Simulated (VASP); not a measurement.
# CoSi (P2_13) in VASP: relaxation of cell and atoms with r2SCAN

Aim: the relaxation of cell and atoms of CoSi with r2SCAN.

All numbers are computed with VASP 6.6.1; they aren't measurements. Logs are shortened: lines on timing, memory, paths and dates and some standing lists are left out, and cuts for length are marked.

## (1) The cell of the first run

Symmetry: P2_13, No. 198, cubic system. The conventional cell has a = 4.438 Å, b = 4.438 Å, c = 4.438 Å, α = 90.00°, β = 90.00°, γ = 90.00°. Co (site symmetry 3) has 7 Si at 2.28 to 2.47 Å and 6 Co at 2.72 Å within 3.0 Å. Within 3.0 Å of Si (site symmetry 3) lie 7 Co at 2.28 to 2.47 Å and 6 Si at 2.75 Å.

## (2) Relaxation of cell and atoms, r2SCAN

The input, POSCAR:

```
CoSi
1.0
    4.4380000000      0.0000000000      0.0000000000
    0.0000000000      4.4380000000      0.0000000000
    0.0000000000      0.0000000000      4.4380000000
Co Si
4 4
Direct
    0.1400000000      0.1400000000      0.1400000000
    0.3600000000      0.8600000000      0.6400000000
    0.6400000000      0.3600000000      0.8600000000
    0.8600000000      0.6400000000      0.3600000000
    0.8430000000      0.8430000000      0.8430000000
    0.6570000000      0.1570000000      0.3430000000
    0.3430000000      0.6570000000      0.1570000000
    0.1570000000      0.3430000000      0.6570000000
```

The input, INCAR.step1:

```
SYSTEM = CoSi
PREC = Accurate
ENCUT = 600
ISMEAR = 0
SIGMA = 0.1
LREAL = .False.
LASPH = .True.
NELM = 60
GGA = PE
ALGO = Normal
EDIFF = 1E-4
LWAVE = .True.
LCHARG = .False.
```

The input, INCAR.step2:

```
SYSTEM = CoSi
PREC = Accurate
ENCUT = 600
EDIFF = 1E-6
ISMEAR = 0
SIGMA = 0.1
LREAL = .False.
LASPH = .True.
NELM = 60
ALGO = Normal
ISIF = 3
LWAVE = .False.
LCHARG = .False.
METAGGA = R2SCAN
LMIXTAU = .True.
IBRION = 2
NSW = 100
EDIFFG = -0.005
ISTART = 1
```

The input, KPOINTS:

```
Automatic mesh
0
Gamma
  8 8 8
  0 0 0
```

Potentials or basis: VASP PAW PBE potentials, release 64 (Co, Si).

Run with:

```
$ cat potpaw_PBE.64/Co/POTCAR potpaw_PBE.64/Si/POTCAR > POTCAR
$ cp INCAR.step1 INCAR
$ mpirun -np 1 vasp_std > vasp.out
$ cp INCAR.step2 INCAR
$ mpirun -np 1 vasp_std > vasp.out
```

OUTCAR:

```text
SYSTEM = CoSi
   PREC = Accurate
   ENCUT = 600
   EDIFF = 1E-6
   ISMEAR = 0
   LREAL = .False.
   LASPH = .True.
   NELM = 60
   ISIF = 3
   METAGGA = R2SCAN
   IBRION = 2
   NSW = 100
   EDIFFG = -0.005
   ISTART = 1

 ion  position               nearest neighbor table
   1  0.140  0.140  0.140-   5 2.28   6 2.33   7 2.33   8 2.33   7 2.47   8 2.47   6 2.47   2 2.72
                             4 2.72   2 2.72   4 2.72   3 2.72   3 2.72
   2  0.360  0.860  0.640-   6 2.28   5 2.33   7 2.33   8 2.33   7 2.47   8 2.47   5 2.47   1 2.72
                             3 2.72   1 2.72   3 2.72   4 2.72   4 2.72
   3  0.640  0.360  0.860-   7 2.28   6 2.33   5 2.33   8 2.33   8 2.47   6 2.47   5 2.47   4 2.72
                             2 2.72   2 2.72   4 2.72   1 2.72   1 2.72
   4  0.860  0.640  0.360-   8 2.28   6 2.33   7 2.33   5 2.33   6 2.47   5 2.47   7 2.47   3 2.72
                             1 2.72   1 2.72   3 2.72   2 2.72   2 2.72
   5  0.843  0.843  0.843-   1 2.28   2 2.33   3 2.33   4 2.33   3 2.47   4 2.47   2 2.47   6 2.75
                             7 2.75   8 2.75   6 2.75   8 2.75   7 2.75
   6  0.657  0.157  0.343-   2 2.28   1 2.33   3 2.33   4 2.33   3 2.47   4 2.47   1 2.47   8 2.75
                             5 2.75   5 2.75   7 2.75   7 2.75   8 2.75
   7  0.343  0.657  0.157-   3 2.28   2 2.33   1 2.33   4 2.33   4 2.47   2 2.47   1 2.47   8 2.75
                             5 2.75   8 2.75   6 2.75   6 2.75   5 2.75
   8  0.157  0.343  0.657-   4 2.28   2 2.33   3 2.33   1 2.33   2 2.47   1 2.47   3 2.47   7 2.75
                             5 2.75   7 2.75   5 2.75   6 2.75   6 2.75

  LATTYP: Found a simple cubic cell.
 ALAT       =     4.4380000000

  Lattice vectors:

 A1 = (   4.4380000000,   0.0000000000,   0.0000000000)
 A2 = (   0.0000000000,   4.4380000000,   0.0000000000)
 A3 = (   0.0000000000,   0.0000000000,   4.4380000000)

Analysis of symmetry for initial positions (statically):
=====================================================================
 Subroutine PRICEL returns:
 Original cell was already a primitive cell.

 Routine SETGRP: Setting up the symmetry group for a
 simple cubic supercell.

 Subroutine GETGRP returns: Found 12 space group operations
 (whereof  3 operations were pure point group operations)
 out of a pool of 48 trial point group operations.

The static configuration has the point symmetry C_3 .
 The point group associated with its full space group is T   .

Analysis of symmetry for dynamics (positions and initial velocities):
=====================================================================
 Subroutine PRICEL returns:
 Original cell was already a primitive cell.

 Routine SETGRP: Setting up the symmetry group for a
 simple cubic supercell.

 Subroutine GETGRP returns: Found 12 space group operations
 (whereof  3 operations were pure point group operations)
 out of a pool of 48 trial point group operations.

The dynamic configuration has the point symmetry C_3 .
 The point group associated with its full space group is T   .

 Subroutine INISYM returns: Found 12 space group operations
 (whereof  3 operations are pure point group operations),
 and found     1 'primitive' translations

----------------------------------------------------------------------------------------

                                     Primitive cell

  volume of cell :      87.4102

  direct lattice vectors                    reciprocal lattice vectors
     4.438000000  0.000000000  0.000000000     0.225326724  0.000000000  0.000000000
     0.000000000  4.438000000  0.000000000     0.000000000  0.225326724  0.000000000
     0.000000000  0.000000000  4.438000000     0.000000000  0.000000000  0.225326724

  length of vectors
     4.438000000  4.438000000  4.438000000     0.225326724  0.225326724  0.225326724

  position of ions in fractional coordinates (direct lattice)
     0.140000000  0.140000000  0.140000000
     0.360000000  0.860000000  0.640000000
     0.640000000  0.360000000  0.860000000
     0.860000000  0.640000000  0.360000000
     0.843000000  0.843000000  0.843000000
     0.657000000  0.157000000  0.343000000
     0.343000000  0.657000000  0.157000000
     0.157000000  0.343000000  0.657000000

  ion indices of the primitive-cell ions
   primitive index   ion index
                 1           1
                 2           2
                 3           3
                 4           4
                 5           5
                 6           6
                 7           7
                 8           8

----------------------------------------------------------------------------------------

 KPOINTS: Automatic mesh

Automatic generation of k-mesh.
 Grid dimensions read from file:
 generate k-points for:    8    8    8

 Generating k-lattice:

  Cartesian coordinates                     Fractional coordinates (reciprocal lattice)
     0.028165840  0.000000000  0.000000000     0.125000000  0.000000000  0.000000000
     0.000000000  0.028165840  0.000000000     0.000000000  0.125000000  0.000000000
     0.000000000  0.000000000  0.028165840     0.000000000  0.000000000  0.125000000

  Length of vectors
     0.028165840  0.028165840  0.028165840

  Shift w.r.t. Gamma in fractional coordinates (k-lattice)
     0.000000000  0.000000000  0.000000000

 Subroutine IBZKPT returns following result:
 ===========================================

 Found     45 irreducible k-points:

 Following reciprocal coordinates:
            Coordinates               Weight
  0.000000  0.000000  0.000000      1.000000
  0.125000  0.000000  0.000000      6.000000
  0.250000  0.000000  0.000000      6.000000
  0.375000  0.000000  0.000000      6.000000
  0.500000  0.000000  0.000000      3.000000
  0.125000  0.125000  0.000000     12.000000
[... 16 lines left out ...]
  0.250000  0.125000  0.125000     24.000000
  0.375000  0.125000  0.125000     24.000000
 [... further k-points ...]
   k-points           NKPTS =     45   k-points in BZ     NKDIM =     45   number of bands    NBANDS=     31
   number of dos      NEDOS =    301   number of ions     NIONS =      8
   total plane-waves  NPLWV =  46656
   dimension x,y,z NGX =    36 NGY =   36 NGZ =   36
   dimension x,y,z NGXF=    72 NGYF=   72 NGZF=   72
   ions per type =               4   4
   NGX,Y,Z   is equivalent  to a cutoff of  13.49, 13.49, 13.49 a.u.
   NGXF,Y,Z  is equivalent  to a cutoff of  26.97, 26.97, 26.97 a.u.
 SYSTEM =  CoSi
   PREC   = accura    normal or accurate (medium, high low for compatibility)
   ISTART =      1    job   : 0-new  1-cont  2-samecut
   ICHARG =      0    charge: 1-file 2-atom 10-const
   ISPIN  =      1    spin polarized calculation?
   LNONCOLLINEAR =      F non collinear calculations
   LSORBIT =      F    spin-orbit coupling
   LASPH  =      T    aspherical Exc in radial PAW
   ENCUT  =  600.0 eV  44.10 Ry    6.64 a.u.   8.86  8.86  8.86*2*pi/ulx,y,z
   NELM   =     60;   NELMIN=  2; NELMDL=  0     # of ELM steps
   EDIFF  = 0.1E-05   stopping-criterion for ELM
   LREAL  =      F    real-space projection
   EDIFFG = -.5E-02   stopping-criterion for IOM
   NSW    =    100    number of steps for IOM
   IBRION =      2    ionic relax: 0-MD 1-quasi-New 2-CG
   NFREE  =      1    steps in history (QN), initial steepest desc. (CG)
   ISIF   =      3    stress and relaxation
   ISYM   =      2    0-nonsym 1-usesym 2-fastsym
   POTIM  = 0.5000    time-step for ionic-motion
   TEBEG  =    0.0;   TEEND  =   0.0 temperature during run
   PSTRESS=    0.0 pullay stress
   NELECT =      52.0000    total number of electrons
   NUPDOWN=      -1.0000    fix difference up-down
   EMIN   =  10.00;   EMAX   =-10.00  energy-range for DOS
   EFERMI =   0.00;   METHOD = LEGACY
   ISMEAR =     0;   SIGMA  =   0.10  broadening in eV -4-tet -1-fermi 0-gaus
   EFERMI_NEDOS =   21; number of points for ismear=-14 and -15
   IALGO  =     38    algorithm
   IMIX   =      4    mixing-type and parameters
     AMIX     =   0.40;   BMIX     =  1.00
     AMIX_MAG =   1.60;   BMIX_MAG =  1.00
  volume/ion in A,a.u.               =      10.93        73.73
  Fermi-wavevector in a.u.,A,eV,Ry     =   1.376856  2.601881 25.793021  1.895734
  Thomas-Fermi vector in A             =   2.502063
   LORBIT       =      0    0 simple, 1 ext, 2 COOP (PROOUT), +10 PAW based schemes
   METAGGA = R2SCAN    functional components
   LHFCALC =     F    Hartree Fock is set to
   AEXX    =    0.0000 exact exchange contribution
   IVDW    =     0    specifies the selected vdW correction
   LEPSILON=     F    determine dielectric tensor
   LRPA    =     F    only Hartree local field effects (RPA)
 conjugate gradient relaxation of ions
 non-spin polarized calculation
 Gauss-broadening in eV      SIGMA  =   0.10
  energy-cutoff  :      600.00
  volume of cell :       87.41
 maximum number of plane-waves:      2968
   NGX = 17   NGY = 17   NGZ = 17

--------------------------------------- Ionic step        1  -------------------------------------------

 number of electron      51.9999992 magnetization

 Free energy of the ion-electron system (eV)
  ---------------------------------------------------
  ext. energy  EPLUGINS =         0.00000000
  ---------------------------------------------------
  free energy    TOTEN  =       -91.86700854 eV

  energy without entropy =      -91.86056278  energy(sigma->0) =      -91.86378566

------------------------ aborting loop because EDIFF is reached ----------------------------------------

  FORCE on cell =-STRESS in cart. coord.  units (eV):
  Direction    XX          YY          ZZ          XY          YZ          ZX
  --------------------------------------------------------------------------------------
  -------------------------------------------------------------------------------------
  Total       -4.1762606     -4.1762606     -4.1762606      0.0000000     -0.0000000      0.0000000
  in kB      -76.5484282    -76.5484282    -76.5484282      0.0000000     -0.0000000      0.0000000
  external PRESSURE =     -76.5484282 kB  Pullay stress =       0.0000000 kB
[... 107 lines left out ...]
  FREE ENERGIE OF THE ION-ELECTRON SYSTEM (eV)
  ---------------------------------------------------
  free  energy   TOTEN  =       -91.9431230750 eV

  energy  without entropy=      -91.9371435833  energy(sigma->0) =      -91.94013333

[... ionic steps 4 to 9 ...]

--------------------------------------- Ionic step       10  -------------------------------------------

 number of electron      51.9999987 magnetization

------------------------ aborting loop because EDIFF is reached ----------------------------------------

  FORCE on cell =-STRESS in cart. coord.  units (eV):
  Direction    XX          YY          ZZ          XY          YZ          ZX
  --------------------------------------------------------------------------------------
  -------------------------------------------------------------------------------------
  Total       -0.0739642     -0.0739642     -0.0739642      0.0000000     -0.0000000      0.0000000
  in kB       -1.4053687     -1.4053687     -1.4053687      0.0000000     -0.0000000      0.0000000
  external PRESSURE =      -1.4053687 kB  Pullay stress =       0.0000000 kB
[... 69 lines left out ...]
  energy  without entropy=      -91.9639377157  energy(sigma->0) =      -91.96679019

--------------------------------------- Ionic step       12  -------------------------------------------

 number of electron      51.9999986 magnetization

 Free energy of the ion-electron system (eV)
  ---------------------------------------------------
  ext. energy  EPLUGINS =         0.00000000
  ---------------------------------------------------
  free energy    TOTEN  =       -91.96964801 eV

  energy without entropy =      -91.96394613  energy(sigma->0) =      -91.96679707

 E-fermi :  12.5533     XC(G=0): -14.0898

 val. band max:       12.5526402137   @ k =   0.5000   0.5000   0.3750
 cond. band min:      12.6990959233   @ k =   0.3750   0.3750   0.3750
 fundamental gap:      0.1464557096
 Fermi energy:        12.5533480984

 k-point     1 :       0.0000    0.0000    0.0000
  band No.  band energies     occupation
      1      -2.1785      2.00000
      2       3.7651      2.00000
      3       3.7651      2.00000
      4       3.7651      2.00000
      5       6.5503      2.00000
      6       6.5503      2.00000
[... 805 lines left out ...]
     30      14.7460      0.00000
     31      15.6761      0.00000

 [... further k-points ...]
[... 5 lines left out ...]
  --------------------------------------------------------------------------------------
  -------------------------------------------------------------------------------------
  Total        0.0011897      0.0011897      0.0011897     -0.0000000     -0.0000000      0.0000000
  in kB        0.0226378      0.0226378      0.0226378     -0.0000000     -0.0000000      0.0000000
  external PRESSURE =       0.0226378 kB  Pullay stress =       0.0000000 kB
[... 23 lines left out ...]
  FREE ENERGIE OF THE ION-ELECTRON SYSTEM (eV)
  ---------------------------------------------------
  free  energy   TOTEN  =       -91.9696480110 eV

  energy  without entropy=      -91.9639461291  energy(sigma->0) =      -91.96679707

 reached required accuracy - stopping structural energy minimisation
```

It took 39 min on 1 thread of Oxide Virtual Turin-like, shared host; peak memory 0.28 GiB.

Results:

```yaml
Free_energy: -91.9696 eV
Relaxed_volume: 10.53 Å³/atom
Relaxed_cell: a = 4.383 Å, b = 4.383 Å, c = 4.383 Å, α = 90.00°, β = 90.00°, γ = 90.00°
Space_group_after_relaxing_to_0.1_Å: P2_13 (No. 198)
Energy_gained_by_relaxing: 12.8 meV/atom
Ionic_steps: 12
Pressure_after_relaxing: 0.0 GPa
Largest_force_after_relaxing: 0.004 eV/Å
Band_gap_on_the_k_mesh: zero (bands 26 and 27 overlap by 0.21 eV)
```

Forces on the atoms (eV/Å):
```
Co   0.002  0.002  0.002
Co  -0.002 -0.002  0.002
Co   0.002 -0.002 -0.002
Co  -0.002  0.002 -0.002
Si  -0.002 -0.002 -0.002
Si   0.002  0.002 -0.002
Si  -0.002  0.002  0.002
Si   0.002 -0.002  0.002
```

Step by step:
```csv
step,energy change (eV),largest force (eV/Å),pressure (GPa),volume (Å³)
1,0.0000,0.2400,-7.65,87.41
2,0.0400,0.4411,11.73,80.97
3,-0.0761,0.3343,0.27,84.45
4,-0.0924,0.2073,0.29,84.33
5,-0.1023,0.0350,0.20,84.17
6,-0.1025,0.0338,0.22,84.15
7,-0.1025,0.0342,0.02,84.15
8,-0.1026,0.0051,0.13,84.17
9,-0.1026,0.0047,0.14,84.17
10,-0.1025,0.0150,-0.14,84.32
11,-0.1026,0.0068,-0.16,84.24
12,-0.1026,0.0038,0.00,84.20
```

Final structure:
```
CELL_PARAMETERS angstrom
4.38304 0.00000 0.00000
0.00000 4.38304 0.00000
0.00000 0.00000 4.38304
ATOMIC_POSITIONS crystal
Co 0.14570 0.14570 0.14570
Co 0.35430 0.85430 0.64570
Co 0.64570 0.35430 0.85430
Co 0.85430 0.64570 0.35430
Si 0.84367 0.84367 0.84367
Si 0.65633 0.15633 0.34367
Si 0.34367 0.65633 0.15633
Si 0.15633 0.34367 0.65633
```

Caveat: the PAW data sets were made with another functional, which shifts forces and pressure a little. Spin polarisation is off, so any magnetic state and its effect on volume and gap are missing.

The gap in the log of VASP goes by the Fermi energy; the results here count the filled bands.